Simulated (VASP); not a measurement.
# LiCu2F6 (P1) in VASP: notebook

LiCu2F6 is run at these levels: LDA; tasks: single point.

Everything below comes from runs of VASP 6.6.1. Logs are shortened: lines on timing, memory, paths and dates and some standing lists are left out, and cuts for length are marked.

### Step 1. The cell of the first run

The typed cell holds 18 atoms: a = 5.167 Å, b = 5.167 Å, c = 8.921 Å, α = 90.38°, β = 90.38°, γ = 121.73°.

### Step 2. Single point, LDA

INCAR

```
PREC = Accurate
ENCUT = 520
EDIFF = 1E-6
ISMEAR = -1
SIGMA = 0.05
LREAL = Auto
LASPH = True
NELM = 80
ALGO = Normal
ISIF = 2
LWAVE = False
LCHARG = False
GGA = CA
NBANDS = 82
```

KPOINTS

```
Automatic mesh
0
Gamma
  2 2 1
```

POSCAR

```
LiCu2F6
1.0
    2.5156770000     -4.5135530000      0.0000000000
    2.5156770000      4.5135530000      0.0000000000
   -0.1218750000      0.0000000000      8.9199280000
Li Cu F
2 4 12
Direct
    0.9764330215     -0.2806475977      0.7152524101
    0.0175656026      0.9853397708      0.2222439464
    0.6371763114      0.3040684472      0.4707100775
    0.6470072896      0.3273699662      1.0216898612
    0.3249836856      0.6743093720      0.0262446065
    0.3772052949      0.6925887633      0.4853850838
    0.9682283487      0.6758644394      0.4004628737
    1.0135704622      0.6023644788      0.9006799158
    0.6256329645      0.6537925984      0.1142273794
    0.3967243529      0.4132301965      0.3412023057
    0.7072598856      1.0356264740      0.3662697726
    0.6044903745      0.9648051863      0.8946933204
    0.2805660679     -0.0090505600      0.1341154323
    0.4255304407     -0.0127495573      0.5983456369
    0.6511493913      0.5859900811      0.6132784928
    0.3713860842      0.3367792013      0.8977650941
   -0.0097682051      0.4233717182      0.1484541131
    0.0129542846      0.4433469265      0.5998478911
```

Potentials or basis: VASP PAW LDA potentials, release 64 (Li_sv, Cu, F).

Run with:

```sh
$ cat potpaw_LDA.64/Li_sv/POTCAR potpaw_LDA.64/Cu/POTCAR potpaw_LDA.64/F/POTCAR > POTCAR
$ mpirun -np 1 vasp_std > vasp.out
```

OUTCAR:

```text
PREC = Accurate
   ENCUT = 520
   EDIFF = 1E-6
   ISMEAR = -1
   LREAL = Auto
   LASPH = True
   NELM = 80
   ISIF = 2
   GGA = CA

 ion  position               nearest neighbor table
   1  0.976  0.719  0.715-  15 1.70   8 1.81  18 1.84  14 2.25
   2  0.018  0.985  0.222-  13 1.56   9 2.07  11 2.18   7 2.18
   3  0.637  0.304  0.471-  14 1.82  11 1.85   7 1.89  15 1.90  10 1.98  18 2.03   6 2.71
   4  0.647  0.327  0.022-  16 1.82  17 1.93   9 1.93   8 2.00  13 2.05  12 2.09
   5  0.325  0.674  0.026-   9 1.79   8 1.82  12 1.87  17 1.88  13 2.01  16 2.20
   6  0.377  0.693  0.485-  14 1.72  18 1.93  10 1.97  11 2.01  15 2.10   7 2.20   3 2.71
   7  0.968  0.676  0.400-   3 1.89   2 2.18   6 2.20
   8  0.014  0.602  0.901-   1 1.81   5 1.82   4 2.00
   9  0.626  0.654  0.114-   5 1.79   4 1.93   2 2.07
  10  0.397  0.413  0.341-   6 1.97   3 1.98
  11  0.707  0.036  0.366-   3 1.85   6 2.01   2 2.18
  12  0.604  0.965  0.895-   5 1.87   4 2.09
  13  0.281  0.991  0.134-   2 1.56   5 2.01   4 2.05
  14  0.426  0.987  0.598-   6 1.72   3 1.82   1 2.25
  15  0.651  0.586  0.613-   1 1.70   3 1.90   6 2.10
  16  0.371  0.337  0.898-   4 1.82   5 2.20
  17  0.990  0.423  0.148-   5 1.88   4 1.93
  18  0.013  0.443  0.600-   1 1.84   6 1.93   3 2.03

  LATTYP: Found a base centered monoclinic cell.
 ALAT       =     5.0313540000
 B/A-ratio  =     1.7941703168
 C/A-ratio  =     1.7730337726
 COS(beta)  =    -0.0136619517

  Lattice vectors:

 A1 = (   2.5156770000,  -4.5135530000,   0.0000000000)
 A2 = (   2.5156770000,   4.5135530000,   0.0000000000)
 A3 = (  -0.1218750000,   0.0000000000,   8.9199280000)

Analysis of symmetry for initial positions (statically):
=====================================================================
 Subroutine PRICEL returns:
 Original cell was already a primitive cell.

 Routine SETGRP: Setting up the symmetry group for a
 base centered monoclinic supercell.

 Subroutine GETGRP returns: Found  1 space group operations
 (whereof  1 operations were pure point group operations)
 out of a pool of  4 trial point group operations.

The static configuration has the point symmetry C_1 .

Analysis of symmetry for dynamics (positions and initial velocities):
=====================================================================
 Subroutine PRICEL returns:
 Original cell was already a primitive cell.

 Routine SETGRP: Setting up the symmetry group for a
 base centered monoclinic supercell.

 Subroutine GETGRP returns: Found  1 space group operations
 (whereof  1 operations were pure point group operations)
 out of a pool of  4 trial point group operations.

The dynamic configuration has the point symmetry C_1 .

 Subroutine INISYM returns: Found  1 space group operations
 (whereof  1 operations are pure point group operations),
 and found     1 'primitive' translations

----------------------------------------------------------------------------------------

                                     Primitive cell

  volume of cell :     202.5652

  direct lattice vectors                    reciprocal lattice vectors
     2.515677000 -4.513553000  0.000000000     0.198753656 -0.110777474  0.002715616
     2.515677000  4.513553000  0.000000000     0.198753656  0.110777474  0.002715616
    -0.121875000  0.000000000  8.919928000     0.000000000  0.000000000  0.112108528

  length of vectors
     5.167280857  5.167280857  8.920760564     0.227556672  0.227556672  0.112108528

  position of ions in fractional coordinates (direct lattice)
     0.976433022  0.719352402  0.715252410
     0.017565603  0.985339771  0.222243946
     0.637176311  0.304068447  0.470710078
     0.647007290  0.327369966  0.021689861
     0.324983686  0.674309372  0.026244607
     0.377205295  0.692588763  0.485385084
[... 10 lines left out ...]
     0.990231795  0.423371718  0.148454113
     0.012954285  0.443346926  0.599847891

  ion indices of the primitive-cell ions
   primitive index   ion index
                 1           1
                 2           2
                 3           3
                 4           4
                 5           5
                 6           6
[... 10 lines left out ...]
                17          17
                18          18

----------------------------------------------------------------------------------------

 KPOINTS: Automatic mesh

Automatic generation of k-mesh.
 Grid dimensions read from file:
 generate k-points for:    2    2    1

 Generating k-lattice:

  Cartesian coordinates                     Fractional coordinates (reciprocal lattice)
     0.099376828 -0.055388737  0.001357808     0.500000000  0.000000000  0.000000000
     0.099376828  0.055388737  0.001357808     0.000000000  0.500000000  0.000000000
     0.000000000  0.000000000  0.112108528     0.000000000  0.000000000  1.000000000

  Length of vectors
     0.113778336  0.113778336  0.112108528

  Shift w.r.t. Gamma in fractional coordinates (k-lattice)
     0.000000000  0.000000000  0.000000000

 Subroutine IBZKPT returns following result:
 ===========================================

 Found      4 irreducible k-points:

 Following reciprocal coordinates:
            Coordinates               Weight
  0.000000  0.000000  0.000000      1.000000
  0.500000  0.000000 -0.000000      1.000000
  0.000000  0.500000 -0.000000      1.000000
  0.500000  0.500000 -0.000000      1.000000
   k-points           NKPTS =      4   k-points in BZ     NKDIM =      4   number of bands    NBANDS=     82
   number of dos      NEDOS =    301   number of ions     NIONS =     18
   total plane-waves  NPLWV = 112000
   dimension x,y,z NGX =    40 NGY =   40 NGZ =   70
   dimension x,y,z NGXF=    80 NGYF=   80 NGZF=  140
   ions per type =               2   4  12
   NGX,Y,Z   is equivalent  to a cutoff of  12.87, 12.87, 13.05 a.u.
   NGXF,Y,Z  is equivalent  to a cutoff of  25.74, 25.74, 26.09 a.u.
 SYSTEM =  unknown system
   PREC   = accura    normal or accurate (medium, high low for compatibility)
   ISTART =      0    job   : 0-new  1-cont  2-samecut
   ICHARG =      2    charge: 1-file 2-atom 10-const
   ISPIN  =      1    spin polarized calculation?
   LNONCOLLINEAR =      F non collinear calculations
   LSORBIT =      F    spin-orbit coupling
   LASPH  =      T    aspherical Exc in radial PAW
   ENCUT  =  520.0 eV  38.22 Ry    6.18 a.u.   9.61  9.61 16.59*2*pi/ulx,y,z
   NELM   =     80;   NELMIN=  2; NELMDL= -5     # of ELM steps
   EDIFF  = 0.1E-05   stopping-criterion for ELM
   LREAL  =      T    real-space projection
   EDIFFG = 0.1E-04   stopping-criterion for IOM
   NSW    =      0    number of steps for IOM
   IBRION =     -1    ionic relax: 0-MD 1-quasi-New 2-CG
   NFREE  =      0    steps in history (QN), initial steepest desc. (CG)
   ISIF   =      2    stress and relaxation
   ISYM   =      2    0-nonsym 1-usesym 2-fastsym
   POTIM  = 0.5000    time-step for ionic-motion
   TEBEG  =    0.0;   TEEND  =   0.0 temperature during run
   PSTRESS=    0.0 pullay stress
   NELECT =     134.0000    total number of electrons
   NUPDOWN=      -1.0000    fix difference up-down
   EMIN   =  10.00;   EMAX   =-10.00  energy-range for DOS
   EFERMI =   0.00;   METHOD = LEGACY
   ISMEAR =    -1;   SIGMA  =   0.05  broadening in eV -4-tet -1-fermi 0-gaus
   EFERMI_NEDOS =   21; number of points for ismear=-14 and -15
   IALGO  =     38    algorithm
   IMIX   =      4    mixing-type and parameters
     AMIX     =   0.40;   BMIX     =  1.00
     AMIX_MAG =   1.60;   BMIX_MAG =  1.00
  volume/ion in A,a.u.               =      11.25        75.94
  Fermi-wavevector in a.u.,A,eV,Ry     =   1.426444  2.695589 27.684367  2.034744
  Thomas-Fermi vector in A             =   2.546721
   LORBIT       =      0    0 simple, 1 ext, 2 COOP (PROOUT), +10 PAW based schemes
   GGA     = CA    functional components
   LHFCALC =     F    Hartree Fock is set to
   AEXX    =    0.0000 exact exchange contribution
   IVDW    =     0    specifies the selected vdW correction
   LEPSILON=     F    determine dielectric tensor
   LRPA    =     F    only Hartree local field effects (RPA)
 non-spin polarized calculation
  energy-cutoff  :      520.00
  volume of cell :      202.57
 maximum number of plane-waves:      5479
 NGX is ok and might be reduce to    40

 number of electron     134.0000033 magnetization

 Free energy of the ion-electron system (eV)
  ---------------------------------------------------
  ext. energy  EPLUGINS =         0.00000000
  ---------------------------------------------------
  free energy    TOTEN  =       -78.88791324 eV

  energy without entropy =      -78.70683156  energy(sigma->0) =      -78.79737240

 E-fermi :  -0.1066     XC(G=0): -10.4007

 val. band max:       -0.1092780538   @ k =   0.0000   0.0000   0.0000
 cond. band min:      -0.0871392163   @ k =   0.0000   0.0000   0.0000
 fundamental gap:      0.0221388375
 Fermi energy:        -0.1065786117

 k-point     1 :       0.0000    0.0000    0.0000
  band No.  band energies     occupation
      1     -41.7175      2.00000
      2     -41.5715      2.00000
      3     -23.2758      2.00000
      4     -22.7090      2.00000
      5     -22.2243      2.00000
      6     -22.0549      2.00000
[... 71 lines left out ...]
     78      11.3497      0.00000
     79      11.6359      0.00000

 k-point     2 :       0.5000    0.0000   -0.0000
  band No.  band energies     occupation
      1     -41.7174      2.00000
      2     -41.5714      2.00000
      3     -23.2197      2.00000
      4     -22.4951      2.00000
      5     -22.4021      2.00000
      6     -22.0197      2.00000
[... 71 lines left out ...]
     78      10.3783      0.00000
     79      10.6209      0.00000

 k-point     3 :       0.0000    0.5000   -0.0000
  band No.  band energies     occupation
      1     -41.7174      2.00000
      2     -41.5714      2.00000
      3     -23.2058      2.00000
      4     -22.6192      2.00000
      5     -22.2487      2.00000
      6     -22.0306      2.00000
[... 71 lines left out ...]
     78      10.4637      0.00000
     79      10.8795      0.00000

 k-point     4 :       0.5000    0.5000   -0.0000
  band No.  band energies     occupation
      1     -41.7174      2.00000
      2     -41.5714      2.00000
      3     -23.2448      2.00000
      4     -22.4749      2.00000
      5     -22.4441      2.00000
      6     -21.9595      2.00000
[... 71 lines left out ...]
     78      10.4254      0.00000
     79      10.6819      0.00000
 [bands above 79 left out]

------------------------ aborting loop because EDIFF is reached ----------------------------------------

  FORCE on cell =-STRESS in cart. coord.  units (eV):
  Direction    XX          YY          ZZ          XY          YZ          ZX
  --------------------------------------------------------------------------------------
  -------------------------------------------------------------------------------------
  Total        1.6777839      4.9662920      1.9665774      1.4329748     -0.5787938     -0.3313420
  in kB       13.2703330     39.2805959     15.5545289     11.3340305     -4.5779355     -2.6207299
  external PRESSURE =      22.7018193 kB  Pullay stress =       0.0000000 kB

 VOLUME and BASIS-vectors are now :
 -----------------------------------------------------------------------------
  energy-cutoff  :      520.00
  volume of cell :      202.57
      direct lattice vectors                 reciprocal lattice vectors
     2.515677000 -4.513553000  0.000000000     0.198753656 -0.110777474  0.002715616
     2.515677000  4.513553000  0.000000000     0.198753656  0.110777474  0.002715616
    -0.121875000  0.000000000  8.919928000     0.000000000  0.000000000  0.112108528

 POSITION                                       TOTAL-FORCE (eV/Angst)
 -----------------------------------------------------------------------------------
      4.17888     -1.16035      6.38000         0.607097     -0.267813      0.312738
      2.49590      4.36810      1.98240        -1.091831      1.739042      1.538715
      2.31050     -1.50350      4.19870         2.835474      0.725145      0.168454
      2.44857     -1.44270      0.19347        -0.370578     -0.366351     -0.307013
      2.51070      1.57670      0.23410        -0.008745      0.123848     -1.056974
      2.63210      1.42350      4.32960        -1.979796     -2.003867     -1.868581
[... 10 lines left out ...]
      3.53808     -2.55855      1.32420        -0.850217     -0.508900     -0.484028
      1.07480      1.94260      5.35060         0.124540     -1.596868      0.308641
 -----------------------------------------------------------------------------------
    total drift:                               -0.008662     -0.002122      0.003418

  FREE ENERGIE OF THE ION-ELECTRON SYSTEM (eV)
  ---------------------------------------------------
  free  energy   TOTEN  =       -78.8879132424 eV

  energy  without entropy=      -78.7068315594  energy(sigma->0) =      -78.79737240
```

Wall time 2.6 min (1 thread of Intel Xeon 8481C, shared host); peak memory 0.29 GiB.

Results:

```
Free energy            : -78.8879 eV
Largest force          : 3.380 eV/Å
Band gap on the k mesh : 0.02 eV
```

Forces on the atoms (eV/Å):
```
Li   0.607 -0.268  0.313
Li  -1.092  1.739  1.539
Cu   2.835  0.725  0.168
Cu  -0.371 -0.366 -0.307
Cu  -0.009  0.124 -1.057
Cu  -1.980 -2.004 -1.869
F    0.509 -0.032 -1.368
F   -0.273  0.454 -0.134
F    0.787 -0.442  0.439
F   -0.673  0.666  1.397
F   -0.806 -0.267 -0.073
F    0.184  0.505  0.901
F    1.775 -1.622 -1.084
F    0.311  1.489  1.606
F   -1.035  1.380 -0.405
F   -0.043  0.025  0.109
F   -0.850 -0.509 -0.484
F    0.125 -1.597  0.309
```

Caveat: the k points lie up to 0.71 Å⁻¹ apart; the cutoff is under 1.25 times the usual one of these potentials, so pressure, stress and relaxed cells hold a basis-set (Pulay) error; the atoms stand as in a frame of molecular dynamics; forces of over 1 eV/Å act on the atoms, so gaps and moduli don't describe the material at rest. A k mesh can miss the band edges.

### Step 3. Single point, LDA

INCAR

```
SYSTEM = LiCu2F6
  PREC = Accurate
  ENCUT = 520
  EDIFF = 1E-7
  ISMEAR = -1
  SIGMA = 0.05
  LREAL = Auto
  LASPH = .True.
  NELM = 80
  ALGO = Normal
  ISIF = 2
  LWAVE = .False.
  LCHARG = .False.
  NBANDS = 82
```

KPOINTS

```
regular mesh
0
Gamma
  2 2 1
  0 0 0
```

POSCAR

```
LiCu2F6
1.0
    2.5156770000     -4.5135530000      0.0000000000
    2.5156770000      4.5135530000      0.0000000000
   -0.1218750000      0.0000000000      8.9199280000
Li Cu F
2 4 12
Direct
    0.9626690517     -0.1483182348      0.7511271391
    0.0643736140      0.9777560424      0.2039926780
    0.6323489139      0.3581303548      0.4818536652
    0.7005762743      0.3237999298      1.0248176891
    0.3847663522      0.6910439123      0.0237221646
    0.2837710681      0.6558282922      0.4736697426
    0.9805905559      0.6123662324      0.3328390095
    0.9943354469      0.6244716168      0.9115544430
    0.6705655049      0.6219785048      0.1519855317
    0.3014403395      0.3325909652      0.3898910395
    0.6328008496      1.0171100623      0.3802497061
    0.6283846168      0.9959442755      0.9049176182
    0.3620657416     -0.0218668277      0.1200458120
    0.2918836527     -0.0385212412      0.6119219796
    0.6882733630      0.7059091369      0.5752849126
    0.4200513731      0.3795732841      0.8976193530
    0.0918889991      0.3706051236      0.1229606338
   -0.0770223320      0.3657552315      0.6035586834
```

Potentials or basis: VASP PAW LDA potentials, release 64 (Li_sv, Cu, F).

Run with:

```sh
$ cat potpaw_LDA.64/Li_sv/POTCAR potpaw_LDA.64/Cu/POTCAR potpaw_LDA.64/F/POTCAR > POTCAR
$ mpirun -np 1 vasp_std > vasp.out
```

It took 6.2 min on 1 thread of Intel Xeon Platinum 8259CL at 2.50GHz (Skylake/Cascade Lake), shared host; peak memory 0.28 GiB.

The run converged. Its results:

| Property | Result |
| --- | --- |
| Free energy | -79.6058 eV |
| Largest force | 4.130 eV/Å |
| Band gap on the k mesh | zero (bands 67 and 68 overlap by 0.01 eV) |

Forces in eV/Å, atoms in the order of the input:
```
Li   0.046 -0.141 -0.322
Li  -0.453  0.747  0.777
Cu  -0.646 -1.548  0.172
Cu   0.452  1.366  0.546
Cu  -2.399 -3.008 -1.501
Cu   0.783  0.701  0.903
F    0.534  0.083  0.679
F    0.814 -0.040 -0.544
F    0.263 -0.011 -0.663
F    0.066 -0.249 -0.236
F   -0.431  1.160  0.357
F    0.630 -0.852 -0.846
F    1.335  1.031  0.944
F    0.021 -0.406 -0.641
F   -0.810  0.202  0.252
F    0.283  0.850  0.529
F   -1.146  0.126  0.019
F    0.657 -0.011 -0.424
```

Levels at points of the mesh, in eV from the Fermi level:
```csv
k point,band 63,band 64,band 65,band 66,band 67,band 68,band 69,band 70,band 71,band 72
"(0.00, 0.00, 0.00)",-0.47,-0.29,-0.10,-0.05,0.00,0.06,0.22,0.26,4.85,6.60
"(0.50, 0.00, 0.00)",-0.55,-0.27,-0.23,-0.13,-0.06,0.04,0.14,0.26,6.95,7.44
"(0.00, 0.50, 0.00)",-0.44,-0.38,-0.20,-0.13,-0.03,-0.02,0.15,0.17,7.12,7.63
"(0.50, 0.50, 0.00)",-0.49,-0.30,-0.24,-0.12,-0.08,-0.01,0.18,0.24,6.95,7.57
```

Caveat: the k points lie up to 0.71 Å⁻¹ apart; the cutoff is under 1.25 times the usual one of these potentials, so pressure, stress and relaxed cells hold a basis-set (Pulay) error; forces of over 1 eV/Å act on the atoms, so gaps and moduli don't describe the material at rest.

The gap in the log of VASP goes by the Fermi energy; the results here count the filled bands.